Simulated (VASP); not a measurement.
# SnO2 (Imm2) in VASP: single point with PBEsol

Aim: the single point of SnO2 with PBEsol.

Everything below comes from runs of VASP 6.6.1. Logs are shortened: lines on timing, memory, paths and dates and some standing lists are left out, and cuts for length are marked.

### Step 1. The cell of the first run

It takes space group Imm2 (No. 44, orthorhombic). Conventional cell: a = 4.011 Å, b = 4.011 Å, c = 10.245 Å, α = 90.00°, β = 90.00°, γ = 90.00°. Sn (site symmetry mm2) has 6 O at 2.01 to 2.08 Å within 2.7 Å. Sn (site symmetry mm2) has 6 O at 2.06 to 2.66 Å within 2.7 Å. O (site symmetry mm2) has 3 Sn at 2.01 to 2.66 Å within 2.7 Å. O (site symmetry mm2) has 3 Sn at 2.06 to 2.08 Å within 2.7 Å. O (site symmetry mm2) has 3 Sn at 2.06 to 2.08 Å and 2 O at 2.56 Å within 2.7 Å. Within 2.7 Å of O (site symmetry mm2) lie 3 Sn at 2.06 to 2.08 Å and 2 O at 2.56 Å.

### Step 2. Single point, PBEsol (atom 3 (O) moved by -0.000 Å along [0 1 0] and -0.580 Å along [0 0 1])

INCAR

```
PREC = Accurate
ENCUT = 520
EDIFF = 1E-7
ISMEAR = 0
SIGMA = 0.05
LREAL = False
LASPH = True
NELM = 80
ALGO = Normal
ISIF = 2
LWAVE = False
LCHARG = False
GGA = PS
NBANDS = 35
```

KPOINTS

```
regular mesh
0
Gamma
  10 10 10
```

POSCAR

```
SnO2
1.0
   -2.0054999738      2.0054999738      5.1227446880
    2.0054999738     -2.0054999738      5.1227446880
    2.0054999738      2.0054999738     -5.1227446880
Sn O
2 4
Direct
    0.7500000000      0.2500000000      0.5000000000
    0.0000000000      0.0000000000      0.0000000000
    0.7404709436      0.7404709436      0.0000000000
    0.9529187786      0.4529187786      0.5000000000
    0.2029187786      0.2029187786      0.0000000000
    0.5470812214      0.0470812214      0.5000000000
```

Potentials or basis: VASP PAW PBE potentials, release 64 (Sn_d, O).

Command:

```console
$ cat potpaw_PBE.64/Sn_d/POTCAR potpaw_PBE.64/O/POTCAR > POTCAR
$ mpirun -np 1 vasp_std > vasp.out
```

OUTCAR:

```text
PREC = Accurate
   ENCUT = 520
   EDIFF = 1E-7
   ISMEAR = 0
   LREAL = False
   LASPH = True
   NELM = 80
   ISIF = 2
   GGA = PS

 ion  position               nearest neighbor table
   1  0.750  0.250  0.500-   3 2.01   3 2.01   5 2.06   5 2.06   4 2.08   6 2.08   2 3.25   2 3.25
                             2 3.25   2 3.25
   2  0.000  0.000  0.000-   6 2.06   4 2.06   6 2.06   4 2.06   5 2.08   3 2.66   1 3.25   1 3.25
                             1 3.25   1 3.25
   3  0.740  0.740  0.000-   1 2.01   1 2.01   2 2.66
   4  0.953  0.453  0.500-   2 2.06   2 2.06   1 2.08
   5  0.203  0.203  0.000-   1 2.06   1 2.06   2 2.08
   6  0.547  0.047  0.500-   2 2.06   2 2.06   1 2.08

  LATTYP: Found a body centered tetragonal cell.
 ALAT       =     4.0109999476
 C/A-ratio  =     2.5543479207

  Lattice vectors:

 A1 = (  -2.0054999738,   2.0054999738,   5.1227446880)
 A2 = (   2.0054999738,  -2.0054999738,   5.1227446880)
 A3 = (   2.0054999738,   2.0054999738,  -5.1227446880)

Analysis of symmetry for initial positions (statically):
=====================================================================
 Subroutine PRICEL returns:
 Original cell was already a primitive cell.

 Routine SETGRP: Setting up the symmetry group for a
 body centered tetragonal supercell.

 Subroutine GETGRP returns: Found  4 space group operations
 (whereof  4 operations were pure point group operations)
 out of a pool of 16 trial point group operations.

The static configuration has the point symmetry C_2v.

Analysis of symmetry for dynamics (positions and initial velocities):
=====================================================================
 Subroutine PRICEL returns:
 Original cell was already a primitive cell.

 Routine SETGRP: Setting up the symmetry group for a
 body centered tetragonal supercell.

 Subroutine GETGRP returns: Found  4 space group operations
 (whereof  4 operations were pure point group operations)
 out of a pool of 16 trial point group operations.

The dynamic configuration has the point symmetry C_2v.

 Subroutine INISYM returns: Found  4 space group operations
 (whereof  4 operations are pure point group operations),
 and found     1 'primitive' translations

----------------------------------------------------------------------------------------

                                     Primitive cell

  volume of cell :      82.4153

  direct lattice vectors                    reciprocal lattice vectors
    -2.005499974  2.005499974  5.122744688     0.000000000  0.249314389  0.097603927
     2.005499974 -2.005499974  5.122744688     0.249314389  0.000000000  0.097603927
     2.005499974  2.005499974 -5.122744688     0.249314389  0.249314389  0.000000000

  length of vectors
     5.855473800  5.855473800  5.855473800     0.267739035  0.267739035  0.352583790

  position of ions in fractional coordinates (direct lattice)
     0.750000000  0.250000000  0.500000000
     0.000000000  0.000000000  0.000000000
     0.740470944  0.740470944  0.000000000
     0.952918779  0.452918779  0.500000000
     0.202918779  0.202918779  0.000000000
     0.547081221  0.047081221  0.500000000

  ion indices of the primitive-cell ions
   primitive index   ion index
                 1           1
                 2           2
                 3           3
                 4           4
                 5           5
                 6           6

----------------------------------------------------------------------------------------

 KPOINTS: regular mesh

Automatic generation of k-mesh.
 Grid dimensions read from file:
 generate k-points for:   10   10   10

 Generating k-lattice:

  Cartesian coordinates                     Fractional coordinates (reciprocal lattice)
     0.000000000  0.024931439  0.009760393     0.100000000 -0.000000000  0.000000000
     0.024931439  0.000000000  0.009760393    -0.000000000  0.100000000  0.000000000
     0.024931439  0.024931439  0.000000000     0.000000000  0.000000000  0.100000000

  Length of vectors
     0.026773904  0.026773904  0.035258379

  Shift w.r.t. Gamma in fractional coordinates (k-lattice)
     0.000000000  0.000000000  0.000000000

 Subroutine IBZKPT returns following result:
 ===========================================

 Found    171 irreducible k-points:

 Following reciprocal coordinates:
            Coordinates               Weight
  0.000000  0.000000  0.000000      1.000000
  0.100000  0.000000  0.000000      4.000000
  0.000000  0.100000  0.000000      4.000000
  0.200000  0.000000  0.000000      4.000000
  0.000000  0.200000  0.000000      4.000000
  0.300000  0.000000  0.000000      4.000000
[... 16 lines left out ...]
 -0.300000  0.100000  0.000000      8.000000
 -0.000000 -0.200000 -0.100000      8.000000
 [... further k-points ...]
   k-points           NKPTS =    171   k-points in BZ     NKDIM =    171   number of bands    NBANDS=     35
   number of dos      NEDOS =    301   number of ions     NIONS =      6
   total plane-waves  NPLWV = 110592
   dimension x,y,z NGX =    48 NGY =   48 NGZ =   48
   dimension x,y,z NGXF=    96 NGYF=   96 NGZF=   96
   ions per type =               2   4
   NGX,Y,Z   is equivalent  to a cutoff of  13.63, 13.63, 13.63 a.u.
   NGXF,Y,Z  is equivalent  to a cutoff of  27.26, 27.26, 27.26 a.u.
 SYSTEM =  unknown system
   PREC   = accura    normal or accurate (medium, high low for compatibility)
   ISTART =      0    job   : 0-new  1-cont  2-samecut
   ICHARG =      2    charge: 1-file 2-atom 10-const
   ISPIN  =      1    spin polarized calculation?
   LNONCOLLINEAR =      F non collinear calculations
   LSORBIT =      F    spin-orbit coupling
   LASPH  =      T    aspherical Exc in radial PAW
   ENCUT  =  520.0 eV  38.22 Ry    6.18 a.u.  10.89 10.89 10.89*2*pi/ulx,y,z
   NELM   =     80;   NELMIN=  2; NELMDL= -5     # of ELM steps
   EDIFF  = 0.1E-06   stopping-criterion for ELM
   LREAL  =      F    real-space projection
   EDIFFG = 0.1E-05   stopping-criterion for IOM
   NSW    =      0    number of steps for IOM
   IBRION =     -1    ionic relax: 0-MD 1-quasi-New 2-CG
   NFREE  =      0    steps in history (QN), initial steepest desc. (CG)
   ISIF   =      2    stress and relaxation
   ISYM   =      2    0-nonsym 1-usesym 2-fastsym
   POTIM  = 0.5000    time-step for ionic-motion
   TEBEG  =    0.0;   TEEND  =   0.0 temperature during run
   PSTRESS=    0.0 pullay stress
   NELECT =      52.0000    total number of electrons
   NUPDOWN=      -1.0000    fix difference up-down
   EMIN   =  10.00;   EMAX   =-10.00  energy-range for DOS
   EFERMI =   0.00;   METHOD = LEGACY
   ISMEAR =     0;   SIGMA  =   0.05  broadening in eV -4-tet -1-fermi 0-gaus
   EFERMI_NEDOS =   21; number of points for ismear=-14 and -15
   IALGO  =     38    algorithm
   IMIX   =      4    mixing-type and parameters
     AMIX     =   0.40;   BMIX     =  1.00
     AMIX_MAG =   1.60;   BMIX_MAG =  1.00
  volume/ion in A,a.u.               =      13.74        92.69
  Fermi-wavevector in a.u.,A,eV,Ry     =   1.404128  2.653417 26.824901  1.971575
  Thomas-Fermi vector in A             =   2.526720
   LORBIT       =      0    0 simple, 1 ext, 2 COOP (PROOUT), +10 PAW based schemes
   GGA     = PS    functional components
   LHFCALC =     F    Hartree Fock is set to
   AEXX    =    0.0000 exact exchange contribution
   IVDW    =     0    specifies the selected vdW correction
   LEPSILON=     F    determine dielectric tensor
   LRPA    =     F    only Hartree local field effects (RPA)
 non-spin polarized calculation
 Gauss-broadening in eV      SIGMA  =   0.05
  energy-cutoff  :      520.00
  volume of cell :       82.42
 maximum number of plane-waves:      2260
 NGX is ok and might be reduce to    48

 number of electron      52.0000004 magnetization

 Free energy of the ion-electron system (eV)
  ---------------------------------------------------
  ext. energy  EPLUGINS =         0.00000000
  ---------------------------------------------------
  free energy    TOTEN  =       -38.10144844 eV

  energy without entropy =      -38.10144589  energy(sigma->0) =      -38.10144717

 E-fermi :   4.8402     XC(G=0): -10.5953

 val. band max:        4.7292983388   @ k =   0.3000   0.3000   0.2000
 cond. band min:       4.9296677997   @ k =   0.0000   0.0000   0.0000
 fundamental gap:      0.2003694608
 Fermi energy:         4.8401839190

 k-point     1 :       0.0000    0.0000    0.0000
  band No.  band energies     occupation
      1     -16.8552      2.00000
      2     -16.6172      2.00000
      3     -16.2382      2.00000
      4     -16.1216      2.00000
      5     -16.0973      2.00000
      6     -15.9725      2.00000
[... 27 lines left out ...]
     34      15.8008      0.00000
     35      16.1623      0.00000

 k-point     2 :       0.1000    0.0000    0.0000
  band No.  band energies     occupation
      1     -16.8501      2.00000
      2     -16.5934      2.00000
      3     -16.2305      2.00000
      4     -16.1219      2.00000
      5     -16.0985      2.00000
      6     -15.9741      2.00000
[... 27 lines left out ...]
     34      15.6973      0.00000
     35      16.0767      0.00000

 k-point     3 :       0.0000    0.1000    0.0000
  band No.  band energies     occupation
      1     -16.8308      2.00000
      2     -16.6132      2.00000
      3     -16.2096      2.00000
      4     -16.1248      2.00000
      5     -16.0976      2.00000
      6     -15.9742      2.00000
[... 27 lines left out ...]
     34      15.9484      0.00000
     35      16.3495      0.00000

 k-point     4 :       0.2000    0.0000    0.0000
  band No.  band energies     occupation
      1     -16.8392      2.00000
      2     -16.5282      2.00000
      3     -16.2164      2.00000
      4     -16.1225      2.00000
      5     -16.0963      2.00000
      6     -15.9782      2.00000
[... 27 lines left out ...]
     34      15.5278      0.00000
     35      15.9118      0.00000

 k-point     5 :       0.0000    0.2000    0.0000
  band No.  band energies     occupation
      1     -16.7714      2.00000
      2     -16.5965      2.00000
      3     -16.1891      2.00000
      4     -16.0984      2.00000
      5     -16.0758      2.00000
      6     -15.9785      2.00000
[... 638 lines left out ...]
 k-point    22 :       0.0000   -0.3000   -0.1000
  band No.  band energies     occupation
      1     -16.6566      2.00000
      2     -16.4665      2.00000
      3     -16.2761      2.00000
      4     -16.1045      2.00000
      5     -15.9898      2.00000
      6     -15.8301      2.00000
[... 27 lines left out ...]
     34      15.1489      0.00000
     35      16.0049      0.00000

 k-point    23 :      -0.3000    0.1000    0.0000
  band No.  band energies     occupation
      1     -16.7880      2.00000
      2     -16.4412      2.00000
      3     -16.2071      2.00000
      4     -16.1265      2.00000
      5     -16.0627      2.00000
      6     -15.9851      2.00000
[... 27 lines left out ...]
     34      15.3261      0.00000
     35      16.0096      0.00000

 k-point    24 :      -0.0000   -0.2000   -0.1000
  band No.  band energies     occupation
      1     -16.6730      2.00000
      2     -16.5523      2.00000
      3     -16.2236      2.00000
      4     -16.1046      2.00000
      5     -15.9856      2.00000
      6     -15.9411      2.00000
[... 27 lines left out ...]
     34      14.9661      0.00000
     35      16.0085      0.00000

 [... further k-points ...]

------------------------ aborting loop because EDIFF is reached ----------------------------------------

  FORCE on cell =-STRESS in cart. coord.  units (eV):
  Direction    XX          YY          ZZ          XY          YZ          ZX
  --------------------------------------------------------------------------------------
  -------------------------------------------------------------------------------------
  Total        0.8334074     -0.2064997     -1.8982157      0.0000000      0.0000000      0.0000000
  in kB       16.2016754     -4.0144120    -36.9018491      0.0000000      0.0000000      0.0000000
  external PRESSURE =      -8.2381952 kB  Pullay stress =       0.0000000 kB

 VOLUME and BASIS-vectors are now :
 -----------------------------------------------------------------------------
  energy-cutoff  :      520.00
  volume of cell :       82.42
      direct lattice vectors                 reciprocal lattice vectors
    -2.005499974  2.005499974  5.122744688     0.000000000  0.249314389  0.097603927
     2.005499974 -2.005499974  5.122744688     0.249314389  0.000000000  0.097603927
     2.005499974  2.005499974 -5.122744688     0.249314389  0.249314389  0.000000000

 POSITION                                       TOTAL-FORCE (eV/Angst)
 -----------------------------------------------------------------------------------
      0.00000      2.00550      2.56137        -0.000000     -0.000000     -0.734969
      0.00000      0.00000      0.00000        -0.000000     -0.000000      0.688598
      0.00000      0.00000      7.58649        -0.000000     -0.000000      2.587792
      0.00000      2.00550      4.64037         0.000000      0.000000     -0.954975
      0.00000      0.00000      2.07900         0.000000      0.000000     -0.158014
      0.00000      2.00550      0.48237         0.000000      0.000000     -1.428433
 -----------------------------------------------------------------------------------
    total drift:                                0.000000      0.000001      0.000087

  FREE ENERGIE OF THE ION-ELECTRON SYSTEM (eV)
  ---------------------------------------------------
  free  energy   TOTEN  =       -38.1014484423 eV

  energy  without entropy=      -38.1014458890  energy(sigma->0) =      -38.10144717
```

Run time: 28 min. Hardware: 1 thread of Oxide Virtual Turin-like, shared host; peak memory 0.55 GiB.

What came out:

```
Free energy            : -38.1014 eV
Pressure               : -0.8 GPa
Largest force          : 2.588 eV/Å
Band gap on the k mesh : 0.20 eV (least direct gap 0.90 eV)
```

Forces in eV/Å, atoms in the order of the input:
```
Sn   0.000  0.000 -0.735
Sn   0.000  0.000  0.689
O    0.000  0.000  2.588
O    0.000  0.000 -0.955
O    0.000  0.000 -0.158
O    0.000  0.000 -1.428
```

Stress tensor (GPa, compression positive):
```
 1.62  0.00  0.00
 0.00 -0.40  0.00
 0.00  0.00 -3.69
```

Levels at points of the mesh, in eV from the valence-band top:
```
           k point  band 24  band 25  band 26  band 27  band 28  band 29
(0.00, 0.00, 0.00)    -1.46    -1.02    -0.70     0.20     3.70     7.58
(0.50, 0.00, 0.00)    -1.50    -1.38    -1.19     2.34     4.74     6.46
(0.00, 0.50, 0.00)    -1.47    -1.06    -0.93     3.69     5.36     6.23
(0.50, 0.50, 0.00)    -1.19    -0.79    -0.01     4.75     5.28     6.35
(0.50, 0.50, 0.50)    -1.58    -0.98    -0.69     1.37     3.35     5.95
```

Caveat: the cell differs from its parent crystal (atom 3 (O) moved by -0.000 Å along [0 1 0] and -0.580 Å along [0 0 1]); the stress differs along the axes, from -4 to 2 GPa; semilocal functionals underestimate gaps, and a narrow one can read as zero; the PAW data sets were made with another functional, which shifts forces and pressure a little; spin-orbit coupling is left out, which moves the levels of the heavy elements. A k mesh can miss the band edges.
